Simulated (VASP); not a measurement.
Write the native input for VASP 6.6.1 that does the following.

* Task: single point
* Functional: PBE
* Potentials or basis: VASP PAW PBE potentials, release 64 (P)
* Cutoff: 500 eV
* k mesh: 6 × 6 × 6
* Occupations: gaussian, width 0.1 eV
* Spin: no spin polarisation
* Dipole correction: no
* Further INCAR settings: ALGO = Normal; EDIFF = 1e-06; NBANDS = 12

The structure of P lies in POSCAR:

```
P
1.0
    1.6974069678      0.9799983698      3.1476377144
   -1.6974069678      0.9799983698      3.1476377144
    0.0000000000     -1.9599967395      3.1476377144
P
2
Direct
    0.2275400000      0.2275400000      0.2275400000
    0.7724600000      0.7724600000      0.7724600000
```

This cell differs from its parent crystal: As replaced by P, lengths x 0.939, strained.

One way to write it, as run:

INCAR

```
SYSTEM = P
ALGO     = Normal         ! electronic algorithm
EDIFF    = 1E-6           ! SCF threshold, eV
ENCUT    = 500            ! plane-wave cutoff, eV
GGA      = PE             ! functional
GGA_COMPAT= .FALSE.      
ISIF     = 2              ! what is computed and relaxed
ISMEAR   = 0              ! smearing method
LASPH    = .TRUE.         ! aspherical terms in the spheres
LCHARG   = .FALSE.        ! write CHGCAR
LREAL    = .FALSE.        ! projectors in reciprocal space
LWAVE    = .FALSE.        ! write WAVECAR
NBANDS   = 12             ! bands
NELM     = 120            ! most SCF steps
PREC     = Accurate       ! precision mode
SIGMA    = 0.1            ! smearing width, eV
```

KPOINTS

```
k-points
0
G
  6 6 6
  0 0 0
```

Potentials or basis: VASP PAW PBE potentials, release 64 (P).

The run is started by

```sh
$ cat potpaw_PBE.64/P/POTCAR > POTCAR
$ mpirun -np 1 vasp_std > vasp.out
```

It gave:

```json
{
 "Pressure": "4.1 GPa",
 "Largest force": "0.019 eV/Å",
 "Band gap on the k mesh": "zero (bands 5 and 6 overlap by 0.68 eV)"
}
```

Caveat: the k points lie up to 0.37 Å⁻¹ apart, too coarse for converged energies and pressures of a metal; the cell differs from its parent crystal (As replaced by P, lengths x 0.939, strained).

Run time: 22 s on 1 thread of Intel Xeon 8259CL, on a shared host, peak memory 0.15 GiB.
